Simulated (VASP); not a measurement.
Here is a VASP 6.6.1 calculation.

The input INCAR:

```
ALGO = Normal
EDIFF = 1E-6
EDIFFG = -0.01
ENCUT = 600
GGA = PE
IBRION = 2
ISIF = 3
ISMEAR = 0
LASPH = True
LCHARG = False
LREAL = False
LWAVE = False
NELM = 60
NSW = 100
PREC = Accurate
SIGMA = 0.1
```

KPOINTS

```
k-points
0
Gamma
  12 12 8
```

File POSCAR:

```
Si2Ge3
1.0
    5.4815746914      0.0000000000      0.0000000000
   -2.7407873457      4.7471829355      0.0000000000
    0.0000000000      0.0000000000      4.7164605970
Si Ge
2 3
Direct
    0.0000000000      0.0000000000      0.0000000000
    0.0000000000      0.0000000000      0.5000000000
    0.5000000000      0.0000000000      0.0000000000
    0.0000000000      0.5000000000      0.0000000000
    0.5000000000      0.5000000000      0.0000000000
```

Potentials or basis: VASP PAW PBE potentials, release 64 (Si, Ge_d).

Launch:

```console
$ cat potpaw_PBE.64/Si/POTCAR potpaw_PBE.64/Ge_d/POTCAR > POTCAR
$ mpirun -np 1 vasp_std > vasp.out
```

Question: What does it give for the band gap on the k mesh?

Answer: Zero (bands 25 and 26 overlap by 1.91 eV).

Question: Estimate the relaxed volume.

Answer: 24.42 Å³/atom.

Question: What does it give for the space group after relaxing (to 0.1 Å)?

Answer: P6/mmm (No. 191).

Question: Estimate the relaxed cell.

Answer: a = 5.492 Å, b = 5.492 Å, c = 4.673 Å, α = 90.00°, β = 90.00°, γ = 120.00°.

Final structure:
```
Si Ge
1.0
     5.49237    0.00000    0.00000
    -2.74619    4.75653    0.00000
     0.00000    0.00000    4.67304
Si Ge
2 3
Direct
  0.00000 0.00000 0.00000
  0.00000 0.00000 0.50000
  0.50000 0.00000 0.00000
  0.00000 0.50000 0.00000
  0.50000 0.50000 0.00000
```

Cost: the PBE cell relaxation behind this (5 atoms in its input) needed 30 min of wall time on one MPI rank of Intel Xeon 6975P-C. The host was shared with other jobs.
